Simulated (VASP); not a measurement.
# TePb (Immm) in VASP: notebook

TePb is run at these levels: PBEsol; tasks: relaxation of the atoms.

All numbers are computed with VASP 6.6.1; they aren't measurements. Logs are shortened: lines on timing, memory, paths and dates and some standing lists are left out, and cuts for length are marked.

## 1. The cell of the first run

Symmetry: Immm, No. 71, orthorhombic system. Conventional cell: a = 4.511 Å, b = 4.584 Å, c = 6.444 Å, α = 90.00°, β = 90.00°, γ = 90.00°. Pb (site symmetry mmm) has 6 Te at 3.22 Å within 4.2 Å. Te (site symmetry mmm) has 6 Pb at 3.22 Å within 4.2 Å.

## 2. Relaxation of the atoms, PBEsol (strained cell)

Contents of INCAR:

```
PREC     = Accurate       # precision mode
ENCUT    = 450            # plane-wave cutoff, eV
EDIFF    = 1E-7           # SCF threshold, eV
ISMEAR   = 0              # smearing method
SIGMA    = 0.02           # smearing width, eV
LREAL    = F              # projectors in reciprocal space
LASPH    = T              # aspherical terms in the spheres
NELM     = 120            # most SCF steps
ALGO     = Normal         # electronic algorithm
ISIF     = 2              # what is computed and relaxed
LWAVE    = F              # write WAVECAR
LCHARG   = F              # write CHGCAR
GGA      = PS             # functional
IBRION   = 2              # ionic algorithm
NSW      = 60             # ionic steps
EDIFFG   = -0.002         # ionic threshold
GGA_COMPAT= F            
NELMIN   = 4
```

Contents of KPOINTS:

```
Automatic mesh
0
Gamma
  6 6 6
```

Contents of POSCAR:

```
TePb
1.0
   -0.0258356834      3.2155531138      3.2220531437
    3.2155531138     -0.0258356834      3.2220531437
    3.1897174304      3.1897174304      0.0000000000
Pb Te
1 1
Direct
    0.0000000000      0.0000000000      0.0000000000
    0.5000000000      0.5000000000      0.5000000000
```

Potentials or basis: VASP PAW PBE potentials, release 64 (Pb_d, Te).

On the command line:

```bash
> cat potpaw_PBE.64/Pb_d/POTCAR potpaw_PBE.64/Te/POTCAR > POTCAR
> mpirun -np 1 vasp_std > vasp.out
```

OUTCAR:

```text
PREC = Accurate
   ENCUT = 450
   EDIFF = 1E-7
   ISMEAR = 0
   LREAL = F
   LASPH = T
   NELM = 120
   ISIF = 2
   GGA = PS
   IBRION = 2
   NSW = 60
   EDIFFG = -0.002
   NELMIN = 4

 ion  position               nearest neighbor table
   1  0.000  0.000  0.000-   2 3.22   2 3.22   2 3.22   2 3.22   2 3.22   2 3.22
   2  0.500  0.500  0.500-   1 3.22   1 3.22   1 3.22   1 3.22   1 3.22   1 3.22

  LATTYP: Found a body centered orthorhombic cell.
 ALAT       =     4.5109416502
 B/A-ratio  =     1.0161993556
 C/A-ratio  =     1.4285501315

  Lattice vectors:

 A1 = (   0.0258356834,  -3.2155531138,  -3.2220531437)
 A2 = (  -0.0258356834,   3.2155531138,  -3.2220531437)
 A3 = (   3.2155531138,  -0.0258356834,   3.2220531437)

Analysis of symmetry for initial positions (statically):
=====================================================================
 Subroutine PRICEL returns:
 Original cell was already a primitive cell.

 Routine SETGRP: Setting up the symmetry group for a
 body centered orthorhombic supercell.

 Subroutine GETGRP returns: Found  8 space group operations
 (whereof  8 operations were pure point group operations)
 out of a pool of  8 trial point group operations.

The static configuration has the point symmetry D_2h.

Analysis of symmetry for dynamics (positions and initial velocities):
=====================================================================
 Subroutine PRICEL returns:
 Original cell was already a primitive cell.

 Routine SETGRP: Setting up the symmetry group for a
 body centered orthorhombic supercell.

 Subroutine GETGRP returns: Found  8 space group operations
 (whereof  8 operations were pure point group operations)
 out of a pool of  8 trial point group operations.

The dynamic configuration has the point symmetry D_2h.

 Subroutine INISYM returns: Found  8 space group operations
 (whereof  8 operations are pure point group operations),
 and found     1 'primitive' translations

----------------------------------------------------------------------------------------

                                     Primitive cell

  volume of cell :      66.6264

  direct lattice vectors                    reciprocal lattice vectors
    -0.025835683  3.215553114  3.222053144    -0.154254868  0.154254868  0.155180557
     3.215553114 -0.025835683  3.222053144     0.154254868 -0.154254868  0.155180557
     3.189717430  3.189717430  0.000000000     0.156753697  0.156753697 -0.155180557

  length of vectors
     4.552150675  4.552150675  4.510941650     0.267712782  0.267712782  0.270600163

  position of ions in fractional coordinates (direct lattice)
     0.000000000  0.000000000  0.000000000
     0.500000000  0.500000000  0.500000000

  ion indices of the primitive-cell ions
   primitive index   ion index
                 1           1
                 2           2

----------------------------------------------------------------------------------------

 KPOINTS: Automatic mesh

Automatic generation of k-mesh.
 Grid dimensions read from file:
 generate k-points for:    6    6    6

 Generating k-lattice:

  Cartesian coordinates                     Fractional coordinates (reciprocal lattice)
    -0.025709145  0.025709145  0.025863426     0.166666667  0.000000000  0.000000000
     0.025709145 -0.025709145  0.025863426     0.000000000  0.166666667  0.000000000
     0.026125616  0.026125616 -0.025863426    -0.000000000 -0.000000000  0.166666667

  Length of vectors
     0.044618797  0.044618797  0.045100027

  Shift w.r.t. Gamma in fractional coordinates (k-lattice)
     0.000000000  0.000000000  0.000000000

 Subroutine IBZKPT returns following result:
 ===========================================

 Found     46 irreducible k-points:

 Following reciprocal coordinates:
            Coordinates               Weight
  0.000000  0.000000  0.000000      1.000000
  0.166667  0.000000  0.000000      4.000000
  0.333333 -0.000000  0.000000      4.000000
  0.500000  0.000000  0.000000      2.000000
  0.166667  0.166667  0.000000      2.000000
  0.333333  0.166667  0.000000      4.000000
[... 16 lines left out ...]
 -0.166667  0.333333  0.166667      4.000000
  0.500000  0.500000  0.166667      4.000000
 [... further k-points ...]
   k-points           NKPTS =     46   k-points in BZ     NKDIM =     46   number of bands    NBANDS=     14
   number of dos      NEDOS =    301   number of ions     NIONS =      2
   total plane-waves  NPLWV =  32768
   dimension x,y,z NGX =    32 NGY =   32 NGZ =   32
   dimension x,y,z NGXF=    64 NGYF=   64 NGZF=   64
   ions per type =               1   1
   NGX,Y,Z   is equivalent  to a cutoff of  11.69, 11.69, 11.79 a.u.
   NGXF,Y,Z  is equivalent  to a cutoff of  23.37, 23.37, 23.59 a.u.
 SYSTEM =  unknown system
   PREC   = accura    normal or accurate (medium, high low for compatibility)
   ISTART =      0    job   : 0-new  1-cont  2-samecut
   ICHARG =      2    charge: 1-file 2-atom 10-const
   ISPIN  =      1    spin polarized calculation?
   LNONCOLLINEAR =      F non collinear calculations
   LSORBIT =      F    spin-orbit coupling
   LASPH  =      T    aspherical Exc in radial PAW
   ENCUT  =  450.0 eV  33.07 Ry    5.75 a.u.   7.87  7.87  7.80*2*pi/ulx,y,z
   NELM   =    120;   NELMIN=  4; NELMDL= -5     # of ELM steps
   EDIFF  = 0.1E-06   stopping-criterion for ELM
   LREAL  =      F    real-space projection
   EDIFFG = -.2E-02   stopping-criterion for IOM
   NSW    =     60    number of steps for IOM
   IBRION =      2    ionic relax: 0-MD 1-quasi-New 2-CG
   NFREE  =      1    steps in history (QN), initial steepest desc. (CG)
   ISIF   =      2    stress and relaxation
   ISYM   =      2    0-nonsym 1-usesym 2-fastsym
   POTIM  = 0.5000    time-step for ionic-motion
   TEBEG  =    0.0;   TEEND  =   0.0 temperature during run
   PSTRESS=    0.0 pullay stress
   NELECT =      20.0000    total number of electrons
   NUPDOWN=      -1.0000    fix difference up-down
   EMIN   =  10.00;   EMAX   =-10.00  energy-range for DOS
   EFERMI =   0.00;   METHOD = LEGACY
   ISMEAR =     0;   SIGMA  =   0.02  broadening in eV -4-tet -1-fermi 0-gaus
   EFERMI_NEDOS =   21; number of points for ismear=-14 and -15
   IALGO  =     38    algorithm
   IMIX   =      4    mixing-type and parameters
     AMIX     =   0.40;   BMIX     =  1.00
     AMIX_MAG =   1.60;   BMIX_MAG =  1.00
  volume/ion in A,a.u.               =      33.31       224.81
  Fermi-wavevector in a.u.,A,eV,Ry     =   1.096149  2.071421 16.347972  1.201542
  Thomas-Fermi vector in A             =   2.232485
   LORBIT       =      0    0 simple, 1 ext, 2 COOP (PROOUT), +10 PAW based schemes
   GGA     = PS    functional components
   LHFCALC =     F    Hartree Fock is set to
   AEXX    =    0.0000 exact exchange contribution
   IVDW    =     0    specifies the selected vdW correction
   LEPSILON=     F    determine dielectric tensor
   LRPA    =     F    only Hartree local field effects (RPA)
 conjugate gradient relaxation of ions
 non-spin polarized calculation
 Gauss-broadening in eV      SIGMA  =   0.02
  energy-cutoff  :      450.00
  volume of cell :       66.63
 maximum number of plane-waves:      1458
   NGX = 15   NGY = 15   NGZ = 15

 number of electron      19.9999997 magnetization

 Free energy of the ion-electron system (eV)
  ---------------------------------------------------
  ext. energy  EPLUGINS =         0.00000000
  ---------------------------------------------------
  free energy    TOTEN  =        -8.25909386 eV

  energy without entropy =       -8.25909386  energy(sigma->0) =       -8.25909386

 E-fermi :   5.7620     XC(G=0):  -9.5264

 val. band max:        5.6618954410   @ k =   0.5000   0.0000   0.0000
 cond. band min:       6.2216736793   @ k =  -0.0000  -0.0000   0.5000
 fundamental gap:      0.5597782383
 Fermi energy:         5.7619976982

 k-point     1 :       0.0000    0.0000    0.0000
  band No.  band energies     occupation
      1     -11.0316      2.00000
      2     -11.0305      2.00000
      3     -11.0195      2.00000
      4     -11.0187      2.00000
      5     -11.0184      2.00000
      6      -6.5160      2.00000
      7       0.0365      2.00000
      8       4.1638      2.00000
      9       4.2534      2.00000
     10       4.3058      2.00000
     11       9.6597      0.00000
     12       9.6878      0.00000
     13       9.7308      0.00000
     14      11.2584      0.00000

 k-point     2 :       0.1667    0.0000    0.0000
  band No.  band energies     occupation
      1     -11.0356      2.00000
      2     -11.0339      2.00000
      3     -11.0179      2.00000
      4     -11.0155      2.00000
      5     -11.0142      2.00000
      6      -6.2768      2.00000
      7      -0.7319      2.00000
      8       4.3002      2.00000
      9       4.3764      2.00000
     10       4.6234      2.00000
     11       8.4945      0.00000
     12       8.7456      0.00000
     13       8.7599      0.00000
     14      11.1689      0.00000

 k-point     3 :       0.3333   -0.0000    0.0000
  band No.  band energies     occupation
      1     -11.0440      2.00000
      2     -11.0418      2.00000
      3     -11.0166      2.00000
      4     -11.0062      2.00000
      5     -11.0050      2.00000
      6      -5.6211      2.00000
      7      -2.1791      2.00000
      8       4.5292      2.00000
      9       4.5878      2.00000
     10       5.2444      2.00000
     11       7.0497      0.00000
     12       7.4412      0.00000
     13       7.4784      0.00000
     14      12.1244      0.00000

 k-point     4 :       0.5000    0.0000    0.0000
  band No.  band energies     occupation
      1     -11.0483      2.00000
      2     -11.0459      2.00000
      3     -11.0161      2.00000
      4     -11.0014      2.00000
      5     -11.0003      2.00000
      6      -5.0536      2.00000
      7      -3.0703      2.00000
      8       4.7136      2.00000
      9       4.7596      2.00000
     10       5.6619      2.00000
     11       6.2997      0.00000
     12       6.8483      0.00000
     13       6.9010      0.00000
     14      13.8959      0.00000

 k-point     5 :       0.1667    0.1667    0.0000
  band No.  band energies     occupation
      1     -11.0439      2.00000
      2     -11.0276      2.00000
      3     -11.0213      2.00000
      4     -11.0131      2.00000
      5     -11.0120      2.00000
      6      -6.1961      2.00000
      7      -0.7479      2.00000
      8       3.7182      2.00000
      9       3.8681      2.00000
     10       5.2629      2.00000
     11       7.3141      0.00000
[... 276 lines left out ...]
 k-point    22 :      -0.3333    0.3333    0.1667
  band No.  band energies     occupation
      1     -11.0711      2.00000
      2     -11.0358      2.00000
      3     -11.0111      2.00000
      4     -11.0090      2.00000
      5     -10.9951      2.00000
      6      -4.7391      2.00000
      7      -2.6313      2.00000
      8       2.2188      2.00000
      9       2.3449      2.00000
     10       5.2324      2.00000
     11       7.1074      0.00000
     12      10.1491      0.00000
     13      10.4778      0.00000
     14      12.1298      0.00000

 k-point    23 :      -0.1667    0.3333    0.1667
  band No.  band energies     occupation
      1     -11.0672      2.00000
      2     -11.0331      2.00000
      3     -11.0187      2.00000
      4     -11.0026      2.00000
      5     -10.9990      2.00000
      6      -5.1360      2.00000
      7      -2.2485      2.00000
      8       2.5075      2.00000
      9       2.9821      2.00000
     10       4.6513      2.00000
     11       7.8522      0.00000
     12       9.4619      0.00000
     13       9.9699      0.00000
     14      11.3031      0.00000

 k-point    24 :       0.5000    0.5000    0.1667
  band No.  band energies     occupation
      1     -11.0852      2.00000
      2     -11.0252      2.00000
      3     -11.0240      2.00000
      4     -10.9977      2.00000
      5     -10.9934      2.00000
      6      -4.8700      2.00000
      7      -2.0847      2.00000
      8       1.6384      2.00000
      9       2.9867      2.00000
     10       3.2334      2.00000
     11       9.3100      0.00000
     12      10.0292      0.00000
     13      10.2991      0.00000
     14      11.2836      0.00000

 [... further k-points ...]

------------------------ aborting loop because EDIFF is reached ----------------------------------------

  FORCE on cell =-STRESS in cart. coord.  units (eV):
  Direction    XX          YY          ZZ          XY          YZ          ZX
  --------------------------------------------------------------------------------------
  -------------------------------------------------------------------------------------
  Total        0.1118716      0.1118716      0.0073723      0.0985278      0.0000000      0.0000000
  in kB        2.6902001      2.6902001      0.1772839      2.3693181      0.0000000      0.0000000
  external PRESSURE =       1.8525613 kB  Pullay stress =       0.0000000 kB

 VOLUME and BASIS-vectors are now :
 -----------------------------------------------------------------------------
  energy-cutoff  :      450.00
  volume of cell :       66.63
      direct lattice vectors                 reciprocal lattice vectors
    -0.025835683  3.215553114  3.222053144    -0.154254868  0.154254868  0.155180557
     3.215553114 -0.025835683  3.222053144     0.154254868 -0.154254868  0.155180557
     3.189717430  3.189717430  0.000000000     0.156753697  0.156753697 -0.155180557

 POSITION                                       TOTAL-FORCE (eV/Angst)
 -----------------------------------------------------------------------------------
      0.00000      0.00000      0.00000        -0.000000      0.000000     -0.000000
      3.18972      3.18972      3.22205         0.000000     -0.000000      0.000000
 -----------------------------------------------------------------------------------
    total drift:                                0.000000     -0.000000     -0.000000

  FREE ENERGIE OF THE ION-ELECTRON SYSTEM (eV)
  ---------------------------------------------------
  free  energy   TOTEN  =        -8.2590938583 eV

  energy  without entropy=       -8.2590938583  energy(sigma->0) =       -8.25909386

 reached required accuracy - stopping structural energy minimisation
```

It took 29 s on 1 thread of Oxide Virtual Turin-like, shared host; peak memory 0.16 GiB.

What came out:

```yaml
Free_energy: -8.2591 eV
Pressure_after_relaxing: 0.2 GPa
Band_gap_on_the_k_mesh: 0.56 eV (least direct gap 0.64 eV)
```

Final structure:
```cif
data_structure
_symmetry_space_group_name_H-M 'P 1'
_symmetry_Int_Tables_number 1
_cell_length_a 4.5522
_cell_length_b 4.5522
_cell_length_c 4.5109
_cell_angle_alpha 60.299
_cell_angle_beta 60.299
_cell_angle_gamma 60.464
_cell_volume 66.63
loop_
_atom_site_label
_atom_site_type_symbol
_atom_site_fract_x
_atom_site_fract_y
_atom_site_fract_z
_atom_site_occupancy
Pb1 Pb 0.00000 0.00000 0.00000 1
Te1 Te 0.50000 0.50000 0.50000 1
```

Caveat: the cell differs from its parent crystal (strained cell); the PAW data sets were made with another functional, which shifts forces and pressure a little; spin-orbit coupling is left out, which moves the levels of the heavy elements.

(Continued in part 2 of 2.)
